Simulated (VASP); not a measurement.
# TeAs2 (Cm) in VASP: single point with PBEsol

Aim: the single point of TeAs2 with PBEsol.

All numbers are computed with VASP 6.6.1; they aren't measurements. Logs are shortened: lines on timing, memory, paths and dates and some standing lists are left out, and cuts for length are marked.

### Step 1. The cell of the first run

The structure is monoclinic, space group Cm (No. 8). The conventional cell has a = 9.229 Å, b = 7.113 Å, c = 5.881 Å, α = 90.00°, β = 129.58°, γ = 90.00°. Te (site symmetry m) has 1 Te at 2.83 Å and 7 As at 2.83 to 3.56 Å within 3.7 Å. Te (site symmetry m) has 1 Te at 2.83 Å and 3 As at 2.83 Å within 3.7 Å. As (site symmetry m) has 3 Te at 2.83 to 3.56 Å and 5 As at 2.83 to 2.91 Å within 3.7 Å. As (site symmetry m) has 3 As at 2.83 Å and 1 Te at 2.83 Å within 3.7 Å. Within 3.7 Å of As (site symmetry 1) lie 3 Te at 2.83 to 2.91 Å and 5 As at 2.83 to 3.56 Å.

### Step 2. Single point, PBEsol

Input file INCAR:

```
SYSTEM = TeAs2
PREC = Accurate
ENCUT = 520
EDIFF = 1E-7
ISMEAR = 0
SIGMA = 0.1
LREAL = .FALSE.
LASPH = .TRUE.
NELM = 80
ALGO = Normal
ISIF = 2
LWAVE = .FALSE.
LCHARG = .TRUE.
GGA = PS
LELF = .TRUE.
LVHAR = .TRUE.
NBANDS = 25
```

Input file KPOINTS:

```
Automatic mesh
0
G
  8 8 8
  0 0 0
```

Input file POSCAR:

```
TeAs2
1.0
   -3.5564540000      3.5564540000      2.9405160000
    3.5564540000     -3.5564540000      2.9405160000
    3.5564540000      3.5564540000     -2.9405160000
Te As
2 4
Direct
    0.3750000000      0.1250000000      0.7500000000
    0.0000000000      0.0000000000      0.0000000000
    0.3750000000      0.6250000000      0.2500000000
    0.7500000000      0.2500000000      0.5000000000
    0.3750000000      0.6250000000      0.7500000000
    0.8750000000      0.6250000000      0.2500000000
```

Potentials or basis: VASP PAW PBE potentials, release 64 (Te, As).

The run is started by

```
$ cat potpaw_PBE.64/Te/POTCAR potpaw_PBE.64/As/POTCAR > POTCAR
$ mpirun -np 1 vasp_std > vasp.out
```

OUTCAR:

```text
SYSTEM = TeAs2
   PREC = Accurate
   ENCUT = 520
   EDIFF = 1E-7
   ISMEAR = 0
   LREAL = .FALSE.
   LASPH = .TRUE.
   NELM = 80
   ISIF = 2
   GGA = PS

 ion  position               nearest neighbor table
   1  0.375  0.125  0.750-   2 2.83   4 2.83   5 2.91   6 2.91   5 2.91   6 2.91
   2  0.000  0.000  0.000-   1 2.83   6 2.83   3 2.83   5 2.83
   3  0.375  0.625  0.250-   4 2.83   2 2.83   6 2.91   5 2.91   5 2.91   6 2.91
   4  0.750  0.250  0.500-   1 2.83   6 2.83   5 2.83   3 2.83
   5  0.375  0.625  0.750-   2 2.83   4 2.83   3 2.91   3 2.91   1 2.91   1 2.91
   6  0.875  0.625  0.250-   2 2.83   4 2.83   3 2.91   1 2.91   3 2.91   1 2.91

  LATTYP: Found a body centered tetragonal cell.
 ALAT       =     7.1129080000
 C/A-ratio  =     0.8268112001

  Lattice vectors:

 A1 = (  -3.5564540000,   3.5564540000,   2.9405160000)
 A2 = (   3.5564540000,  -3.5564540000,   2.9405160000)
 A3 = (   3.5564540000,   3.5564540000,  -2.9405160000)

Analysis of symmetry for initial positions (statically):
=====================================================================
 Subroutine PRICEL returns:
 Original cell was already a primitive cell.

 Routine SETGRP: Setting up the symmetry group for a
 body centered tetragonal supercell.

 Subroutine GETGRP returns: Found  2 space group operations
 (whereof  2 operations were pure point group operations)
 out of a pool of 16 trial point group operations.

The static configuration has the point symmetry C_1h.

Analysis of symmetry for dynamics (positions and initial velocities):
=====================================================================
 Subroutine PRICEL returns:
 Original cell was already a primitive cell.

 Routine SETGRP: Setting up the symmetry group for a
 body centered tetragonal supercell.

 Subroutine GETGRP returns: Found  2 space group operations
 (whereof  2 operations were pure point group operations)
 out of a pool of 16 trial point group operations.

The dynamic configuration has the point symmetry C_1h.

 Subroutine INISYM returns: Found  2 space group operations
 (whereof  2 operations are pure point group operations),
 and found     1 'primitive' translations

----------------------------------------------------------------------------------------

                                     Primitive cell

  volume of cell :     148.7709

  direct lattice vectors                    reciprocal lattice vectors
    -3.556454000  3.556454000  2.940516000     0.000000000  0.140589475  0.170038184
     3.556454000 -3.556454000  2.940516000     0.140589475  0.000000000  0.170038184
     3.556454000  3.556454000 -2.940516000     0.140589475  0.140589475  0.000000000

  length of vectors
     5.826093413  5.826093413  5.826093413     0.220631785  0.220631785  0.198823542

  position of ions in fractional coordinates (direct lattice)
     0.375000000  0.125000000  0.750000000
     0.000000000  0.000000000  0.000000000
     0.375000000  0.625000000  0.250000000
     0.750000000  0.250000000  0.500000000
     0.375000000  0.625000000  0.750000000
     0.875000000  0.625000000  0.250000000

  ion indices of the primitive-cell ions
   primitive index   ion index
                 1           1
                 2           2
                 3           3
                 4           4
                 5           5
                 6           6

----------------------------------------------------------------------------------------

 KPOINTS: Automatic mesh

Automatic generation of k-mesh.
 Grid dimensions read from file:
 generate k-points for:    8    8    8

 Generating k-lattice:

  Cartesian coordinates                     Fractional coordinates (reciprocal lattice)
     0.000000000  0.017573684  0.021254773     0.125000000  0.000000000 -0.000000000
     0.017573684  0.000000000  0.021254773     0.000000000  0.125000000 -0.000000000
     0.017573684  0.017573684  0.000000000     0.000000000  0.000000000  0.125000000

  Length of vectors
     0.027578973  0.027578973  0.024852943

  Shift w.r.t. Gamma in fractional coordinates (k-lattice)
     0.000000000  0.000000000  0.000000000

 Subroutine IBZKPT returns following result:
 ===========================================

 Found    150 irreducible k-points:

 Following reciprocal coordinates:
            Coordinates               Weight
  0.000000  0.000000  0.000000      1.000000
  0.125000  0.000000  0.000000      4.000000
  0.125000  0.000000 -0.125000      2.000000
  0.000000  0.125000  0.000000      2.000000
  0.250000  0.000000  0.000000      4.000000
  0.250000  0.000000 -0.250000      2.000000
[... 16 lines left out ...]
  0.000000  0.500000 -0.125000      4.000000
  0.500000  0.125000 -0.000000      4.000000
 [... further k-points ...]
   k-points           NKPTS =    150   k-points in BZ     NKDIM =    150   number of bands    NBANDS=     25
   number of dos      NEDOS =    301   number of ions     NIONS =      6
   total plane-waves  NPLWV = 110592
   dimension x,y,z NGX =    48 NGY =   48 NGZ =   48
   dimension x,y,z NGXF=    96 NGYF=   96 NGZF=   96
   ions per type =               2   4
   NGX,Y,Z   is equivalent  to a cutoff of  13.70, 13.70, 13.70 a.u.
   NGXF,Y,Z  is equivalent  to a cutoff of  27.39, 27.39, 27.39 a.u.
 SYSTEM =  TeAs2
   PREC   = accura    normal or accurate (medium, high low for compatibility)
   ISTART =      0    job   : 0-new  1-cont  2-samecut
   ICHARG =      2    charge: 1-file 2-atom 10-const
   ISPIN  =      1    spin polarized calculation?
   LNONCOLLINEAR =      F non collinear calculations
   LSORBIT =      F    spin-orbit coupling
   LASPH  =      T    aspherical Exc in radial PAW
   ENCUT  =  520.0 eV  38.22 Ry    6.18 a.u.  10.83 10.83 10.83*2*pi/ulx,y,z
   NELM   =     80;   NELMIN=  2; NELMDL= -5     # of ELM steps
   EDIFF  = 0.1E-06   stopping-criterion for ELM
   LREAL  =      F    real-space projection
   EDIFFG = 0.1E-05   stopping-criterion for IOM
   NSW    =      0    number of steps for IOM
   IBRION =     -1    ionic relax: 0-MD 1-quasi-New 2-CG
   NFREE  =      0    steps in history (QN), initial steepest desc. (CG)
   ISIF   =      2    stress and relaxation
   ISYM   =      2    0-nonsym 1-usesym 2-fastsym
   POTIM  = 0.5000    time-step for ionic-motion
   TEBEG  =    0.0;   TEEND  =   0.0 temperature during run
   PSTRESS=    0.0 pullay stress
   NELECT =      32.0000    total number of electrons
   NUPDOWN=      -1.0000    fix difference up-down
   EMIN   =  10.00;   EMAX   =-10.00  energy-range for DOS
   EFERMI =   0.00;   METHOD = LEGACY
   ISMEAR =     0;   SIGMA  =   0.10  broadening in eV -4-tet -1-fermi 0-gaus
   EFERMI_NEDOS =   21; number of points for ismear=-14 and -15
   IALGO  =     38    algorithm
   IMIX   =      4    mixing-type and parameters
     AMIX     =   0.40;   BMIX     =  1.00
     AMIX_MAG =   1.60;   BMIX_MAG =  1.00
  volume/ion in A,a.u.               =      24.80       167.33
  Fermi-wavevector in a.u.,A,eV,Ry     =   0.980887  1.853607 13.090692  0.962139
  Thomas-Fermi vector in A             =   2.111851
   LORBIT       =      0    0 simple, 1 ext, 2 COOP (PROOUT), +10 PAW based schemes
   GGA     = PS    functional components
   LHFCALC =     F    Hartree Fock is set to
   AEXX    =    0.0000 exact exchange contribution
   IVDW    =     0    specifies the selected vdW correction
   LEPSILON=     F    determine dielectric tensor
   LRPA    =     F    only Hartree local field effects (RPA)
 non-spin polarized calculation
 Gauss-broadening in eV      SIGMA  =   0.10
  energy-cutoff  :      520.00
  volume of cell :      148.77
 maximum number of plane-waves:      4035
 NGX is ok and might be reduce to    48
   NGX = 21   NGY = 21   NGZ = 21

 number of electron      31.9999998 magnetization

 Free energy of the ion-electron system (eV)
  ---------------------------------------------------
  ext. energy  EPLUGINS =         0.00000000
  ---------------------------------------------------
  free energy    TOTEN  =       -25.83019882 eV

  energy without entropy =      -25.81399187  energy(sigma->0) =      -25.82209535

 E-fermi :   5.6005     XC(G=0):  -9.9679

 val. band max:        5.5986830368   @ k =  -0.1250   0.5000   0.3750
 cond. band min:       5.6005884097   @ k =  -0.3750   0.5000   0.1250
 fundamental gap:      0.0019053729
 Fermi energy:         5.6005167026

 k-point     1 :       0.0000    0.0000    0.0000
  band No.  band energies     occupation
      1      -8.6586      2.00000
      2      -5.1502      2.00000
      3      -4.9555      2.00000
      4      -4.6543      2.00000
      5      -3.5954      2.00000
      6      -3.3100      2.00000
[... 17 lines left out ...]
     24      10.5510      0.00000
     25      10.8398      0.00000

 k-point     2 :       0.1250    0.0000    0.0000
  band No.  band energies     occupation
      1      -8.5653      2.00000
      2      -5.3316      2.00000
      3      -5.0400      2.00000
      4      -4.6617      2.00000
      5      -3.7879      2.00000
      6      -3.2907      2.00000
[... 17 lines left out ...]
     24      10.1567      0.00000
     25      11.0384      0.00000

 k-point     3 :       0.1250    0.0000   -0.1250
  band No.  band energies     occupation
      1      -8.5650      2.00000
      2      -5.5065      2.00000
      3      -4.7725      2.00000
      4      -4.6843      2.00000
      5      -3.7822      2.00000
      6      -3.3433      2.00000
[... 17 lines left out ...]
     24      10.1045      0.00000
     25      11.0632      0.00000

 k-point     4 :       0.0000    0.1250    0.0000
  band No.  band energies     occupation
      1      -8.5612      2.00000
      2      -5.3223      2.00000
      3      -5.0489      2.00000
      4      -4.6990      2.00000
      5      -3.8093      2.00000
      6      -3.2508      2.00000
[... 17 lines left out ...]
     24      10.1313      0.00000
     25      11.0419      0.00000

 k-point     5 :       0.2500    0.0000    0.0000
  band No.  band energies     occupation
      1      -8.2927      2.00000
      2      -5.7049      2.00000
      3      -5.2391      2.00000
      4      -4.9432      2.00000
      5      -4.1490      2.00000
      6      -2.9510      2.00000
[... 17 lines left out ...]
     24      10.1171      0.00000
     25      10.3878      0.00000

 k-point     6 :       0.2500    0.0000   -0.2500
  band No.  band energies     occupation
      1      -8.2915      2.00000
      2      -5.9250      2.00000
      3      -5.1040      2.00000
      4      -4.7537      2.00000
      5      -4.0783      2.00000
      6      -3.0534      2.00000
[... 17 lines left out ...]
     24      10.0092      0.00000
     25      10.4725      0.00000
[... 393 lines left out ...]
 k-point    21 :       0.5000    0.0000   -0.3750
  band No.  band energies     occupation
      1      -7.5767      2.00000
      2      -6.6585      2.00000
      3      -5.7487      2.00000
      4      -5.1153      2.00000
      5      -4.1345      2.00000
      6      -2.4209      2.00000
[... 17 lines left out ...]
     24       9.9187      0.00000
     25      10.5607      0.00000

 k-point    22 :       0.1250    0.3750    0.5000
  band No.  band energies     occupation
      1      -7.5809      2.00000
      2      -6.5986      2.00000
      3      -5.6052      2.00000
      4      -5.3363      2.00000
      5      -4.2725      2.00000
      6      -2.3638      2.00000
[... 17 lines left out ...]
     24       9.8258      0.00000
     25      10.6812      0.00000

 k-point    23 :       0.0000    0.5000   -0.1250
  band No.  band energies     occupation
      1      -7.4324      2.00000
      2      -6.7704      2.00000
      3      -5.7906      2.00000
      4      -5.1486      2.00000
      5      -4.3515      2.00000
      6      -2.4226      2.00000
[... 17 lines left out ...]
     24       9.9940      0.00000
     25      10.9367      0.00000

 k-point    24 :       0.5000    0.1250   -0.0000
  band No.  band energies     occupation
      1      -7.6695      2.00000
      2      -6.4470      2.00000
      3      -5.7911      2.00000
      4      -5.1569      2.00000
      5      -4.2472      2.00000
      6      -2.4339      2.00000
[... 17 lines left out ...]
     24       9.9317      0.00000
     25      10.9076      0.00000

 [... further k-points ...]
[... 5 lines left out ...]
  --------------------------------------------------------------------------------------
  -------------------------------------------------------------------------------------
  Total       -0.8930919     -2.8880480     -4.3708146      0.0000000      0.0000000     -0.3892169
  in kB       -9.6180895    -31.1026265    -47.0711751      0.0000000      0.0000000     -4.1916432
  external PRESSURE =     -29.2639637 kB  Pullay stress =       0.0000000 kB

 VOLUME and BASIS-vectors are now :
 -----------------------------------------------------------------------------
  energy-cutoff  :      520.00
  volume of cell :      148.77
      direct lattice vectors                 reciprocal lattice vectors
    -3.556454000  3.556454000  2.940516000     0.000000000  0.140589475  0.170038184
     3.556454000 -3.556454000  2.940516000     0.140589475  0.000000000  0.170038184
     3.556454000  3.556454000 -2.940516000     0.140589475  0.140589475  0.000000000

 POSITION                                       TOTAL-FORCE (eV/Angst)
 -----------------------------------------------------------------------------------
      1.77823      3.55645     -0.73513        -0.779312     -0.000000      1.020158
      0.00000      0.00000      0.00000         0.630672     -0.000000     -0.744437
      1.77823     -0.00000      2.20539         0.514400     -0.000000      0.629525
      0.00000      3.55645      1.47026        -0.378667     -0.000000      0.354266
      3.55645      1.77823      0.73513         0.006454     -0.492742     -0.629756
     -0.00000      1.77823      3.67564         0.006454      0.492742     -0.629756
 -----------------------------------------------------------------------------------
    total drift:                               -0.000004     -0.000000     -0.000010

  FREE ENERGIE OF THE ION-ELECTRON SYSTEM (eV)
  ---------------------------------------------------
  free  energy   TOTEN  =       -25.8301988245 eV

  energy  without entropy=      -25.8139918737  energy(sigma->0) =      -25.82209535
```

Run time: 6.7 min. Hardware: 1 thread of Intel Xeon 6975P-C (Granite Rapids), shared host; peak memory 0.65 GiB.

Results:

* Free energy: -25.8302 eV
* Pressure: -2.9 GPa
* Largest force: 1.284 eV/Å
* Band gap on the k mesh: zero (band 16 reaches 6.14 eV, above the bottom of band 17 at 5.28 eV)

Forces in eV/Å, atoms in the order of the input:
```
Te  -0.779  0.000  1.020
Te   0.631  0.000 -0.744
As   0.514  0.000  0.630
As  -0.379  0.000  0.354
As   0.006 -0.493 -0.630
As   0.006  0.493 -0.630
```

Caveat: the PAW data sets were made with another functional, which shifts forces and pressure a little; spin-orbit coupling is left out, which moves the levels of the heavy elements.
